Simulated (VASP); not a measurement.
**MoSe: relaxation of cell and atoms with PBEsol+D3(BJ)**

Crystal: MoSe.

```
Mo Se
1.0
     3.47067    0.00000    0.00000
    -1.73533    3.00569    0.00000
     0.00000    0.00000    4.37280
Mo Se
1 1
Cartesian
  1.7353 1.0019 0.1113
  0.0000 2.0038 0.5179
```

```yaml
Program: VASP 6.6.1
Task: relaxation of cell and atoms
Functional: PBEsol
Dispersion: D3(BJ)
Potentials_or_basis: VASP PAW PBE potentials, release 64 (Mo_sv, Se)
Cutoff: 500 eV
k_mesh: 9 × 9 × 6
Occupations: fermi-dirac, width 0.05 eV
Spin: no spin polarisation
Dipole_correction: no
Second_try: not_converged
Further_INCAR_settings: ALGO = All; EDIFF = 1e-07; IBRION = 2; EDIFFG = -0.01; NSW = 60; ISIF = 3
```

```json
{"Relaxed volume": "19.76 Å³/atom", "Relaxed cell": "a = 4.117 Å, b = 4.117 Å, c = 2.692 Å, α = 90.00°, β = 90.00°, γ = 120.00°", "Space group after relaxing (to 0.1 Å)": "P3m1 (No. 156)", "Pressure after relaxing": "0.0 GPa", "Largest force after relaxing": "0.005 eV/Å", "Band gap on the k mesh": "zero (bands 10 and 11 overlap by 2.03 eV)", "Dispersion energy per atom": "-0.581 eV"}
```

Forces on the atoms (eV/Å):
```
Mo   0.000  0.000 -0.005
Se   0.000  0.000  0.005
```

Final structure:
```xyz
2
Lattice="4.1174 0.0000 0.0000 -2.0587 3.5658 0.0000 0.0000 0.0000 2.6922" Properties=species:S:1:pos:R:3 pbc="T T T"
Mo    2.0587    1.1886    2.6425
Se    0.0000    2.3772    0.4370
```

Levels at points of the mesh, in eV from the Fermi level:
```
           k point  band 7  band 8  band 9  band 10  band 11  band 12  band 13  band 14
(0.00, 0.00, 0.00)   -6.07   -3.74    0.60     1.54     1.54     2.97     2.97     3.25
(0.00, 0.00, 0.50)   -4.52   -4.52   -2.20    -2.20     3.00     3.50     3.50     5.28
```

Run time: 28 min on 4 MPI ranks on Intel(R) Xeon(R) Platinum 8259CL CPU @ 2.50GHz (Skylake/Cascade Lake), with other jobs on the host, peak memory 0.23 GiB a rank.

Caveat: a cell axis changed by over 15 % at a fixed basis, so the end point is rough; the PAW data sets were made with another functional, which shifts forces and pressure a little.
